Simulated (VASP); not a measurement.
Set up this calculation in VASP 6.6.1, as the native input.

```yaml
Task: single point
Functional: PBE
Potentials_or_basis: VASP PAW PBE potentials, release 64 (Ge_d, Pt, S)
Cutoff: 500 eV
k_mesh: 4 × 4 × 4
Occupations: gaussian, width 0.1 eV
Spin: no spin polarisation
Dipole_correction: no
Further_INCAR_settings: ALGO = Normal; EDIFF = 1e-06; NBANDS = 29
```

The structure of GePtS3 lies in POSCAR:

```
GePtS3
1.0
    4.4992507011      0.0000000000      0.0000000000
    0.0000000000      4.4992507011      0.0000000000
    0.0000000000      0.0000000000      4.4992507011
Ge Pt S
1 1 3
Direct
    0.0000000000      0.0000000000      0.0000000000
    0.5000000000      0.5000000000      0.5000000000
    0.0000000000      0.5000000000      0.5000000000
    0.5000000000      0.0000000000      0.5000000000
    0.5000000000      0.5000000000      0.0000000000
```

These files were run (other wordings do the same):

INCAR

```
PREC = Accurate
ENCUT = 500
EDIFF = 1E-6
ISMEAR = 0
SIGMA = 0.1
LREAL = False
LASPH = True
NELM = 120
ALGO = Normal
ISIF = 2
LWAVE = False
LCHARG = True
GGA = PE
LELF = True
LVHAR = True
NBANDS = 29
GGA_COMPAT = False
```

KPOINTS

```
regular mesh
0
Gamma
  4 4 4
```

Potentials or basis: VASP PAW PBE potentials, release 64 (Ge_d, Pt, S).

Run with:

```sh
$ cat potpaw_PBE.64/Ge_d/POTCAR potpaw_PBE.64/Pt/POTCAR potpaw_PBE.64/S/POTCAR > POTCAR
$ mpirun -np 1 vasp_std > vasp.out
```

Results of the run:

```json
{"Pressure": "16.7 GPa", "Band gap on the k mesh": "zero (bands 21 and 22 overlap by 1.54 eV)"}
```

Caveat: the cell stands under pressure; spin-orbit coupling is left out, which moves the levels of the heavy elements.

Run time: 28 s on 1 thread of Intel Xeon 8481C (shared host), peak memory 0.21 GiB.
